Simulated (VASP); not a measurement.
InSb: single point with PBE

Crystal: InSb.

```xyz
4
Lattice="0.0000 -3.0752 -3.0752 0.0000 3.0752 -3.0752 6.1504 0.0000 0.0000" Properties=species:S:1:pos:R:3 pbc="T T T"
In    3.0752   -0.3847   -3.0752
In    0.0000    3.4599   -3.0752
Sb    0.0000    0.3407   -3.0752
Sb    3.0752   -0.3407    0.0000
```

This cell differs from its parent crystal: atoms displaced along a vibrational mode.

```json
{
  "Program": "VASP 6.6.1",
  "Task": "single point",
  "Functional": "PBE",
  "Potentials or basis": "VASP PAW PBE potentials, release 64 (In_d, Sb)",
  "Cutoff": "500 eV",
  "k mesh": "10 × 10 × 8",
  "Occupations": "gaussian, width 0.15 eV",
  "Spin": "no spin polarisation"
}
```

```yaml
Pressure: -0.5 GPa
Largest_force: 0.071 eV/Å
Band_gap_on_the_k_mesh: zero (bands 18 and 19 overlap by 2.67 eV)
```

Forces on the atoms (eV/Å):
```
In   0.000  0.071  0.000
In   0.000 -0.071  0.000
Sb   0.000 -0.021  0.000
Sb   0.000  0.021  0.000
```

Stress tensor (GPa, compression positive):
```
-1.68  0.00  0.00
 0.00  0.83  0.00
 0.00  0.00 -0.66
```

Levels at points of the mesh, in eV from the Fermi level:
```tsv
k point	band 14	band 15	band 16	band 17	band 18	band 19	band 20	band 21	band 22	band 23
(0.00, 0.00, 0.00)	-3.24	-2.46	-1.91	-0.47	-0.43	-0.11	0.38	3.53	4.93	5.73
(0.50, 0.00, 0.00)	-4.86	-2.62	-2.31	-0.17	0.15	1.32	1.42	3.09	3.49	4.04
(0.50, 0.50, 0.00)	-4.39	-3.43	-3.04	-2.19	-2.14	-2.09	-1.67	2.25	3.19	7.95
(0.00, 0.00, 0.50)	-3.20	-1.47	-1.47	-1.23	-1.23	0.08	0.08	3.93	3.93	4.93
(0.50, 0.00, 0.50)	-6.35	0.11	0.11	0.24	0.24	2.11	2.11	2.45	2.45	2.57
(0.50, 0.50, 0.50)	-4.81	-3.72	-3.72	-3.49	-3.49	1.69	1.69	3.38	3.38	6.16
```

Run time: 3.3 min on 1 thread of Oxide Virtual Turin-like Processor (shared host), peak memory 0.46 GiB.

Caveat: the cell differs from its parent crystal (atoms displaced along a vibrational mode); spin-orbit coupling is left out, which moves the levels of the heavy elements.
